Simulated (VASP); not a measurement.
Set up this calculation in VASP 6.6.1, as the native input.

```
Task                   : single point
Functional             : PBEsol
Potentials or basis    : VASP PAW PBE potentials, release 64 (C, La, Y_sv)
Cutoff                 : 520 eV
k mesh                 : 1 × 1 × 1
Occupations            : gaussian, width 0.05 eV
Spin                   : no spin polarisation
Dipole correction      : no
Further INCAR settings : ALGO = Normal; EDIFF = 1e-06; NBANDS = 72
```

The structure of La2YC6 lies in POSCAR:

```
La2YC6
1.0
    6.6877452839      0.0000000000      0.0000000000
    0.0000000000      6.6877452839      0.0000000000
    0.0000000000      0.0000000000      6.6877452839
C La Y
12 4 2
Direct
    0.7387612602      0.8382063964      0.4836246799
    0.7495268942      0.0408621101      0.5321710765
    0.5372875382      0.6779443331      0.2129990843
    0.8284796111      0.7683750676      0.9637340303
    0.8522449499      0.3059199321      0.1192021035
    0.5417212688      0.7642501404      0.4065900677
    0.4072122735      0.3880136034      0.8284170098
    0.7000817069      0.7042995508      0.0930542613
    0.4697434932      0.2066220500      0.8592054414
    0.9402546475      0.3633637217      0.9605184826
    0.3381972013      0.2711290726      0.3492014334
    0.2256136701      0.3739965254      0.4651327531
    0.1085215128      0.6106081257      0.7042489191
    0.1568477908      0.5955679528      0.1728770003
    0.1065598591      0.1101003875      0.7113108878
    0.6858521344      0.3883591021      0.5109660847
    0.5892009405      0.0573768725      0.2064512478
    0.5465428798      0.8414000589      0.7772673375
```

One way to write it, as run:

INCAR

```
SYSTEM = La2YC6
PREC = Accurate ; ENCUT = 520
EDIFF = 1E-6 ; ISMEAR = 0
SIGMA = 0.05 ; LREAL = .False.
LASPH = .True. ; NELM = 200
ALGO = Normal ; ISIF = 2
LWAVE = .False. ; LCHARG = .False.
GGA = PS ; NBANDS = 72
GGA_COMPAT = .False. ; LMAXMIX = 6
```

KPOINTS

```
Automatic mesh
0
Gamma
  1 1 1
  0 0 0
```

Potentials or basis: VASP PAW PBE potentials, release 64 (C, La, Y_sv).

Command:

```console
$ cat potpaw_PBE.64/C/POTCAR potpaw_PBE.64/La/POTCAR potpaw_PBE.64/Y_sv/POTCAR > POTCAR
$ mpirun -np 1 vasp_gam > vasp.out
```

Results of the run:

```json
{
 "Pressure": "0.1 GPa",
 "Largest force": "0.149 eV/Å"
}
```

Caveat: the k points lie up to 0.94 Å⁻¹ apart, too coarse for converged energies, forces and pressures; the PAW data sets were made with another functional, which shifts forces and pressure a little.

Wall time 83 s on 1 thread of Intel Xeon 8481C (shared host), peak memory 0.35 GiB.
